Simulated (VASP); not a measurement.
Here is a VASP 6.6.1 calculation.

File POSCAR:

```
FeBrO
1.0
    3.5710060000      0.0000000000      0.0000000000
    0.0000000000      3.5710060000      0.0000000000
    0.0000000000      0.0000000000      6.8550400000
Fe Br O
2 2 2
Direct
    0.0000000000      0.5000000000      0.1789000000
    0.5000000000      0.0000000000      0.8211000000
    0.0000000000      0.5000000000      0.6183000000
    0.5000000000      0.0000000000      0.3817000000
    0.0000000000      0.0000000000      0.0000000000
    0.5000000000      0.5000000000      0.0000000000
```

The input INCAR.step1:

```
SYSTEM = FeBrO
  ALGO = Normal
  EDIFF = 1E-4
  ENCUT = 520
  GGA = PE
  ISMEAR = -1
  LASPH = .TRUE.
  LCHARG = .FALSE.
  LREAL = .FALSE.
  LWAVE = .TRUE.
  NBANDS = 30
  NELM = 60
  PREC = Accurate
  SIGMA = 0.1
```

INCAR.step2

```
SYSTEM = FeBrO
  ALGO = Normal
  EDIFF = 1E-6
  ENCUT = 520
  ISIF = 2
  ISMEAR = -1
  ISTART = 1
  LASPH = .TRUE.
  LCHARG = .FALSE.
  LMIXTAU = .TRUE.
  LREAL = .FALSE.
  LWAVE = .FALSE.
  METAGGA = R2SCAN
  NBANDS = 30
  NELM = 60
  PREC = Accurate
  SIGMA = 0.1
```

The input KPOINTS:

```
k-points
0
G
  9 9 5
  0 0 0
```

Potentials or basis: VASP PAW PBE potentials, release 64 (Fe, Br, O).

The run is started by

```bash
$ cat potpaw_PBE.64/Fe/POTCAR potpaw_PBE.64/Br/POTCAR potpaw_PBE.64/O/POTCAR > POTCAR
$ cp INCAR.step1 INCAR
$ mpirun -np 1 vasp_std > vasp.out
$ cp INCAR.step2 INCAR
$ mpirun -np 1 vasp_std > vasp.out
```

Q: What does it give for the band gap on the k mesh?

A: Zero (bands 21 and 22 overlap by 0.38 eV).

Q: Estimate the largest force.

A: 4.000 eV/Å.

Stress tensor (GPa, compression positive):
```
-13.86   0.00   0.00
  0.00 -13.86   0.00
  0.00   0.00 -11.76
```

Caveat: the cell stands under tension; the PAW data sets were made with another functional, which shifts forces and pressure a little; the run has no spin polarisation; semilocal functionals often make such compounds metallic where correlation or magnetic order opens a gap, which also shifts bond lengths. With open d or f shells a metallic result of r2SCAN can be an artefact of self-interaction; +U or a hybrid may open a gap.

Run time: the r2SCAN single point behind this (6 atoms in its input) took 3.7 min of wall time on one MPI rank of Intel Xeon 6975P-C (Granite Rapids). The host was shared with other jobs, which can slow a run.
